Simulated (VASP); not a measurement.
# ZrB2 (P6/mmm) in VASP: a series of runs, part 2 of 2

VASP 6.6.1. The steps go on from the part before.

### Step 3. Single point, PBE (9.36 Å³/atom)

This run uses another cell than the first one, of 9.36 Å³/atom.

INCAR

```
ALGO = Normal
EDIFF = 1E-6
ENCUT = 500
GGA = PE
GGA_COMPAT = False
ISIF = 2
ISMEAR = 0
LASPH = True
LCHARG = False
LREAL = False
LWAVE = False
NBANDS = 16
NELM = 120
PREC = Accurate
SIGMA = 0.1
```

KPOINTS

```
k-points
0
Gamma
  12 12 10
```

POSCAR

```
ZrB2
1.0
    3.0777244899      0.0000000000      0.0000000000
   -1.5388622450      2.6653875941      0.0000000000
    0.0000000000      0.0000000000      3.4220212359
Zr B
1 2
Direct
    0.0000000000      0.0000000000      0.5000000000
    0.3333333333      0.6666666667      0.0000000000
    0.6666666667      0.3333333333      0.0000000000
```

Potentials or basis: VASP PAW PBE potentials, release 64 (Zr_sv, B).

Run with:

```sh
$ cat potpaw_PBE.64/Zr_sv/POTCAR potpaw_PBE.64/B/POTCAR > POTCAR
$ mpirun -np 1 vasp_std > vasp.out
```

OUTCAR:

```text
EDIFF = 1E-6
   ENCUT = 500
   GGA = PE
   ISIF = 2
   ISMEAR = 0
   LASPH = True
   LREAL = False
   NELM = 120
   PREC = Accurate

 ion  position               nearest neighbor table
   1  0.000  0.000  0.500-   2 2.47   3 2.47   2 2.47   3 2.47   3 2.47   3 2.47   2 2.47   2 2.47
                             3 2.47   3 2.47   2 2.47   2 2.47
   2  0.333  0.667  0.000-   3 1.78   3 1.78   3 1.78   1 2.47   1 2.47   1 2.47   1 2.47   1 2.47
                             1 2.47
   3  0.667  0.333  0.000-   2 1.78   2 1.78   2 1.78   1 2.47   1 2.47   1 2.47   1 2.47   1 2.47
                             1 2.47

  LATTYP: Found a hexagonal cell.
 ALAT       =     3.0777244899
 C/A-ratio  =     1.1118673056

  Lattice vectors:

 A1 = (   3.0777244899,   0.0000000000,   0.0000000000)
 A2 = (  -1.5388622450,   2.6653875941,   0.0000000000)
 A3 = (   0.0000000000,   0.0000000000,   3.4220212359)

Analysis of symmetry for initial positions (statically):
=====================================================================
 Subroutine PRICEL returns:
 Original cell was already a primitive cell.

[... 172 lines left out ...]
 E-fermi :  11.6599     XC(G=0): -12.8768

 val. band max:       11.6580561380   @ k =   0.0833   0.0000   0.3000
 cond. band min:      11.7105499942   @ k =   0.0833   0.0833   0.3000
 fundamental gap:      0.0524938562
 Fermi energy:        11.6598892562

 k-point     1 :       0.0000    0.0000    0.0000
  band No.  band energies     occupation
      1     -36.7759      2.00000
      2     -15.0163      2.00000
      3     -14.3156      2.00000
      4     -14.3156      2.00000
      5      -1.5752      2.00000
      6       8.7291      2.00000
[... 433 lines left out ...]
      3     -14.8787      2.00000
      4     -14.5259      2.00000
      5       0.6027      2.00000
      6       4.8897      2.00000
[... 8 lines left out ...]
     15      20.1970      0.00000
     16      23.1769      0.00000

 [... further k-points ...]

------------------------ aborting loop because EDIFF is reached ----------------------------------------

  FORCE on cell =-STRESS in cart. coord.  units (eV):
  Direction    XX          YY          ZZ          XY          YZ          ZX
  --------------------------------------------------------------------------------------
  -------------------------------------------------------------------------------------
  Total        4.7713483      4.7713483      4.7869680     -0.0000000     -0.0000000      0.0000000
  in kB      272.3195942    272.3195942    273.2110740     -0.0000000     -0.0000000      0.0000000
  external PRESSURE =     272.6167541 kB  Pullay stress =       0.0000000 kB

 VOLUME and BASIS-vectors are now :
 -----------------------------------------------------------------------------
  energy-cutoff  :      500.00
  volume of cell :       28.07
      direct lattice vectors                 reciprocal lattice vectors
     3.077724490  0.000000000  0.000000000     0.324915373  0.187589978  0.000000000
    -1.538862245  2.665387594  0.000000000     0.000000000  0.375179956  0.000000000
     0.000000000  0.000000000  3.422021236     0.000000000  0.000000000  0.292224955

 POSITION                                       TOTAL-FORCE (eV/Angst)
 -----------------------------------------------------------------------------------
      0.00000      0.00000      1.71101        -0.000000      0.000000     -0.000000
     -0.00000      1.77693      0.00000        -0.000000     -0.000000      0.000000
      1.53886      0.88846      0.00000         0.000000      0.000000     -0.000000
 -----------------------------------------------------------------------------------
    total drift:                               -0.000000      0.000000     -0.000000

  FREE ENERGIE OF THE ION-ELECTRON SYSTEM (eV)
  ---------------------------------------------------
  free  energy   TOTEN  =       -24.7581395113 eV

  energy  without entropy=      -24.7565180659  energy(sigma->0) =      -24.75732879
```

OSZICAR:

```text
N       E                     dE             d eps       ncg     rms          rms(c)
DAV:   1     0.103824910454E+03    0.10382E+03   -0.94591E+03  3664   0.109E+03
DAV:   2    -0.218068765650E+02   -0.12563E+03   -0.12055E+03  4824   0.296E+02
DAV:   3    -0.273398078260E+02   -0.55329E+01   -0.55072E+01  5776   0.526E+01
DAV:   4    -0.275741315446E+02   -0.23432E+00   -0.23429E+00  4576   0.687E+00
DAV:   5    -0.275764485348E+02   -0.23170E-02   -0.23170E-02  5224   0.698E-01    0.262E+01
DAV:   6    -0.248157192988E+02    0.27607E+01   -0.57429E+00  4752   0.171E+01    0.109E+01
DAV:   7    -0.247576521110E+02    0.58067E-01   -0.70165E-01  5096   0.542E+00    0.379E+00
DAV:   8    -0.247634513417E+02   -0.57992E-02   -0.12406E-01  4368   0.294E+00    0.441E-01
DAV:   9    -0.247584361424E+02    0.50152E-02   -0.21893E-02  4424   0.118E+00    0.212E-01
DAV:  10    -0.247581374594E+02    0.29868E-03   -0.16178E-03  4224   0.381E-01    0.436E-02
DAV:  11    -0.247581419396E+02   -0.44803E-05   -0.55097E-05  4928   0.714E-02    0.140E-02
DAV:  12    -0.247581395186E+02    0.24210E-05   -0.40487E-06  4456   0.190E-02    0.626E-03
DAV:  13    -0.247581395113E+02    0.73512E-08   -0.38655E-07  2384   0.646E-03
   1 F= -.24758140E+02 E0= -.24757329E+02  d E =-.162145E-02
```

stdout:

```text
POSCAR found type information on POSCAR ZrB
 POSCAR found :  2 types and       3 ions
 scaLAPACK will be used
 LDA part: xc-table for (Slater+PW92), standard interpolation
 POSCAR, INCAR and KPOINTS ok, starting setup
 FFT: planning ... GRIDC
 FFT: planning ... GRID_SOFT
 FFT: planning ... GRID
 WAVECAR not read
 entering main loop
```

Run time: 29 s. Hardware: 1 thread of Intel Xeon 8481C, shared host; peak memory 0.18 GiB.

What came out:

```
Free energy            : -24.7581 eV
Pressure               : 27.3 GPa
Band gap on the k mesh : zero (bands 9 and 10 overlap by 1.26 eV)
```

Levels at points of the mesh, in eV from the Fermi level:
```csv
k point,band 5,band 6,band 7,band 8,band 9,band 10,band 11,band 12,band 13,band 14
"(0.00, 0.00, 0.00)",-13.24,-2.93,-2.93,-2.89,-2.36,3.73,3.73,4.58,4.58,5.33
"(0.50, 0.00, 0.00)",-9.46,-8.62,-4.31,-3.26,-3.05,2.32,2.48,5.42,5.56,7.04
"(0.00, 0.00, 0.50)",-10.81,-7.29,-1.11,-1.11,0.24,0.24,0.76,0.76,2.01,5.16
"(0.50, 0.00, 0.50)",-10.47,-7.16,-5.05,-4.53,-1.86,4.17,4.46,5.87,7.04,7.18
```

Caveat: the cell stands under pressure.

The gap in the log of VASP goes by the Fermi energy; the results here count the filled bands.